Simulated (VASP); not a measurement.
Input of a VASP 6.6.1 run:

The input INCAR:

```
SYSTEM = HfHCl3
PREC     = Accurate       ! precision mode
ENCUT    = 500            ! plane-wave cutoff, eV
EDIFF    = 1E-6           ! SCF threshold, eV
ISMEAR   = 0              ! smearing method
SIGMA    = 0.15           ! smearing width, eV
LREAL    = .False.        ! projectors in reciprocal space
LASPH    = .True.         ! aspherical terms in the spheres
NELM     = 120            ! most SCF steps
ALGO     = Normal         ! electronic algorithm
ISIF     = 2              ! what is computed and relaxed
LWAVE    = .False.        ! write WAVECAR
LCHARG   = .True.         ! write CHGCAR
GGA      = PE             ! functional
LELF     = .True.         ! ELF
LVHAR    = .True.       
NBANDS   = 43             ! bands
GGA_COMPAT= .False.
```

Contents of KPOINTS:

```
regular mesh
0
Gamma
  2 2 2
  0 0 0
```

Contents of POSCAR:

```
HfHCl3
1.0
    3.3727038246      1.9472314624      5.3934860434
   -3.3727038246      1.9472314624      5.3934860434
    0.0000000000     -3.8944629208      5.3934860448
Hf H Cl
2 2 6
Direct
    0.5000000000      0.5000000000      0.5000000000
    0.0000000000      0.0000000000      0.0000000000
    0.7500000000      0.7500000000      0.7500000000
    0.2500000000      0.2500000000      0.2500000000
    0.7500000000      0.3625904939      1.1374095061
    1.1374095061      0.7500000000      0.3625904939
    0.6374095061     -0.1374095061      0.2500000000
    0.2500000000      0.6374095061     -0.1374095061
   -0.1374095061      0.2500000000      0.6374095061
    0.3625904939      1.1374095061      0.7500000000
```

Potentials or basis: VASP PAW PBE potentials, release 64 (Hf_pv, H, Cl).

Run with:

```sh
$ cat potpaw_PBE.64/Hf_pv/POTCAR potpaw_PBE.64/H/POTCAR potpaw_PBE.64/Cl/POTCAR > POTCAR
$ mpirun -np 1 vasp_std > vasp.out
```

Problem. What does it give for the largest force?

Solution. 0.027 eV/Å.

Problem. What does it give for the pressure?

Solution. -0.4 GPa.

Problem. Estimate the band gap on the k mesh.

Solution. Zero (bands 32 and 33 overlap by 0.04 eV).

Stress tensor (GPa, compression positive):
```
-0.43  0.00  0.00
 0.00 -0.43  0.00
 0.00  0.00 -0.25
```

Caveat: the k points lie up to 0.57 Å⁻¹ apart; spin-orbit coupling is left out, which moves the levels of the heavy elements.

Timing: the PBE single point behind this (10 atoms in its input) took 81 s of wall time on one MPI rank of Intel Xeon (Emerald Rapids). The host was shared with other jobs, which can slow a run.
